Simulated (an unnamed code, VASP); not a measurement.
# One calculation of HfC, two programs

```xyz
2
Lattice="0.0000 2.2864 2.2864 2.2864 0.0000 2.2864 2.2864 2.2864 0.0000" Properties=species:S:1:pos:R:3 pbc="T T T"
Hf    0.0000    0.0000    0.0000
C     2.2864    2.2864    2.2864
```

Alike in both runs: task relaxation of cell and atoms; functional LDA; k mesh 16 × 16 × 16; occupations gaussian, width 0.1 eV; no spin polarisation.

```csv
,VASP,unnamed code
version,VASP 6.6.1,unnamed code
potentials or method,"VASP PAW LDA potentials, release 64 (Hf_pv, C), cutoff 600 eV","scalar-relativistic, plane waves, PAW"
valence electrons in the cell,14,30
```

```csv
,VASP,unnamed code,unnamed code less VASP
"gap on the k mesh at the Fermi level, each at its own relaxed structure (eV)",none,none,-
relaxed volume (Å³/atom),11.98,11.95,-0.024
relaxed cell length with the largest relative difference (Å),3.236,3.233,-0.0021
```

LDA's correlation is that of Perdew and Zunger in VASP and of Perdew and Wang (1992) in the unnamed code. A gap of «none» marks a metal or a gap that the smearing closes. VASP's potentials hold 14 valence electrons a cell and the unnamed code's 30, so a difference there can come from the potentials and not from the codes.

Spin-orbit coupling is off throughout.

Cost of the runs:

- unnamed code: 7.5 s of wall time on 2 threads of an Intel Xeon Platinum 8488C (Sapphire Rapids), started by `dft run input.yaml --threads 2 --pin off --max-ram 5120MiB --backend cpu --events-out ev --progress --plain --runs-dir out`.

Each run was timed once on a shared host, so it is rough. The unnamed code's time covers its whole relaxation, of 2 steps. The unnamed code was a development build.
